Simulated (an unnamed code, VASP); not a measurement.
**Ba2BiSb2: VASP beside the unnamed code**

```
CELL_PARAMETERS angstrom
-2.40870 3.82955 5.06063
2.40870 -3.82955 5.06063
2.40870 3.82955 -5.06063
ATOMIC_POSITIONS crystal
Ba 0.72004 0.22004 0.50000
Ba 0.27996 0.77996 0.50000
Sb 0.70225 0.50000 0.20225
Sb 0.29775 0.50000 0.79775
Bi 0.00000 0.00000 0.00000
```

Alike in both runs: functional r2SCAN; k mesh 6 × 6 × 6; occupations fermi-dirac, width 0.1 eV; no spin polarisation.

The unnamed code relaxed the structure, and its values are those at the end. VASP's run is a single point on that final structure, the one shown.

|  | VASP | unnamed code |
| --- | --- | --- |
| version | VASP 6.6.1 | unnamed code |
| potentials or method | VASP PAW PBE potentials, release 64 (Ba_sv, Sb, Bi_d) | PAW plane waves |
| plane-wave cutoff (eV) | 520 | 500 |
| valence electrons in the cell | 45 | 65 |

```tsv
	VASP	unnamed code	unnamed code less VASP
gap on the k mesh at the Fermi level (eV)	none	none	-
pressure (GPa)	0.3	0.0	-0.27
```

VASP's potentials were made for PBE, not for r2SCAN. A gap of «none» marks a metal or a gap that the smearing closes. With one functional, cell and mesh, what is left measures potentials, basis and numerics. VASP's potentials hold 45 valence electrons a cell and the unnamed code's 65, so a difference there can come from the potentials and not from the codes.

Neither program's run includes spin-orbit coupling.

How long it took:

- unnamed code: 53 s of wall time on 2 threads of an AMD EPYC 9R14 (Zen 4), started by `dft run input.yaml --threads 2 --pin off --max-ram 5632MiB --backend cpu --events-out ev --progress --plain --runs-dir out`.

Each run was timed once on a shared host, so it is rough. The unnamed code's time covers its whole relaxation, of 4 steps. The unnamed code was a development build. These times show the scale of the cost.
